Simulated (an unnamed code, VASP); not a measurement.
MnO2 in VASP and in the unnamed code

The input INCAR:

```
PREC = Accurate
ENCUT = 700
EDIFF = 1E-6
ISMEAR = -1
SIGMA = 0.05
LREAL = F
LASPH = T
NELM = 200
ALGO = Normal
ISIF = 2
LWAVE = F
LCHARG = F
ISPIN = 2
MAGMOM = 4 0 0
LORBIT = 11
LMAXMIX = 4
GGA = PE
NBANDS = 24
GGA_COMPAT = F
```

File KPOINTS:

```
regular mesh
0
Gamma
  11 11 6
```

File POSCAR:

```
MnO2
1.0
    2.8565781804      0.0000000000      0.0000000000
   -1.4282890902      2.4738692722      0.0000000000
    0.0000000000      0.0000000000      4.6013740589
Mn O
1 2
Direct
    0.0000000000      0.0000000000      0.5000000000
    0.3333333333      0.6666666667      0.7062925700
    0.6666666667      0.3333333333      0.2937074300
```

File input.yaml:

```yaml
crystal:
  lattice:
    - [2.8565781804, 0.0, 0.0]
    - [-1.4282890902, 2.4738692722, 0.0]
    - [0.0, 0.0, 4.6013740589]
  atoms:
    - { symbol: Mn, position: [0.0, 0.0, 0.5], spin: 4.0 }
    - { symbol: O, position: [0.3333333333, 0.6666666667, 0.70629257] }
    - { symbol: O, position: [0.6666666667, 0.3333333333, 0.29370743] }
hamiltonian:
  xc: pbe
  pseudopotentials: { kind: paw }
magnetization:
  spin_polarized: true
kpoints:
  mp_grid: { grid: [11, 11, 6] }
  band_path:
    path:
      - [[0.0, 0.0, 0.0], [0.5, 0.0, 0.0], [0.3333333333, 0.3333333333, 0.0], [0.0, 0.0, 0.0], [0.0, 0.0, 0.5], [0.5, 0.0, 0.5], [0.3333333333, 0.3333333333, 0.5], [0.0, 0.0, 0.5]]
      - [[0.5, 0.0, 0.5], [0.5, 0.0, 0.0]]
      - [[0.3333333333, 0.3333333333, 0.0], [0.3333333333, 0.3333333333, 0.5]]
    npoints: 14
scf:
  occupations: { method: fermi_dirac, width: 0.05 }
  n_extra_bands: 7
output:
  forces: true
  stress: true
  eigenvalues: true
  fatbands: false
  write_density: true
  write_potential: true
  elf: true
  volumetric_format: npy
```

Alike in both runs: functional PBE; k mesh 11 × 11 × 6; occupations fermi-dirac, width 0.05 eV; collinear spin.

|  | VASP | unnamed code |
| --- | --- | --- |
| version | VASP 6.6.1 | unnamed code |
| potentials or method | VASP PAW PBE potentials, release 64 (Mn_sv, O) | unnamed-code PAW |
| plane-wave cutoff (eV) | 700 | 420 |
| valence electrons in the cell | 27 | 27 |
| task | single point | band structure |

```csv
,VASP,unnamed code,unnamed code less VASP
gap on the k mesh at the Fermi level (eV),0.83,0.85,+0.011
least direct gap on the mesh (eV),0.89,0.90,+0.012
pressure (GPa),4.4,4.8,+0.33
"traceless stress, the component that is largest in VASP (GPa)",-0.52,-0.41,+0.104
rms of the force components (eV/Å),0.093,0.103,+0.0094
net moment per atom (μB),1.00,1.00,0.000
size of the moment on the site where the two differ most (μB),2.72,2.49,-0.234
```

Site moments also hang on the region over which each program counts them. Atom by atom the forces differ by 0.009 eV/Å (rms over components). The functional is the same, so the differences come from potentials, cutoffs and numerics.

Cost of the runs:

- unnamed code: 13 s of wall time on 1 thread of an Intel Xeon at 2.3 GHz, started by `dft run input.yaml --threads 1 --pin off --max-ram 3584MiB --backend cpu --events-out ev --progress --plain --runs-dir out`.

Each run was timed once on a host shared with other jobs, which can slow it. A run may also have computed things that aren't shown. The unnamed code was a development build.
